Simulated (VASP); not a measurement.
A run of VASP 6.6.1:

Contents of INCAR:

```
SYSTEM = TiTe
ALGO = Normal
EDIFF = 1E-6
ENCUT = 500
GGA = CA
GGA_COMPAT = .FALSE.
ISIF = 2
ISMEAR = -1
LASPH = .TRUE.
LCHARG = .TRUE.
LELF = .TRUE.
LREAL = .FALSE.
LVHAR = .TRUE.
LWAVE = .FALSE.
NBANDS = 16
NELM = 120
PREC = Accurate
SIGMA = 0.05
```

The input KPOINTS:

```
k-points
0
G
  7 7 7
  0 0 0
```

The input POSCAR:

```
TiTe
1.0
    3.6310931200      0.0000000000      0.0000000000
    0.0000000000      3.6310931200      0.0000000000
    0.0000000000      0.0000000000      3.6310931200
Ti Te
1 1
Direct
    0.0000000000      0.0000000000      0.0000000000
    0.5000000000      0.5000000000      0.5000000000
```

Potentials or basis: VASP PAW LDA potentials, release 64 (Ti_sv, Te).

Launch:

```bash
$ cat potpaw_LDA.64/Ti_sv/POTCAR potpaw_LDA.64/Te/POTCAR > POTCAR
$ mpirun -np 1 vasp_std > vasp.out
```

Hardware: 1 thread of Intel Xeon 8481C, on a shared host.

How long does it take, and how much memory?

It took 9.2 s on 1 thread of Intel Xeon 8481C (shared host), peak memory 0.14 GiB. Counts: scf iterations 14, k points 20.
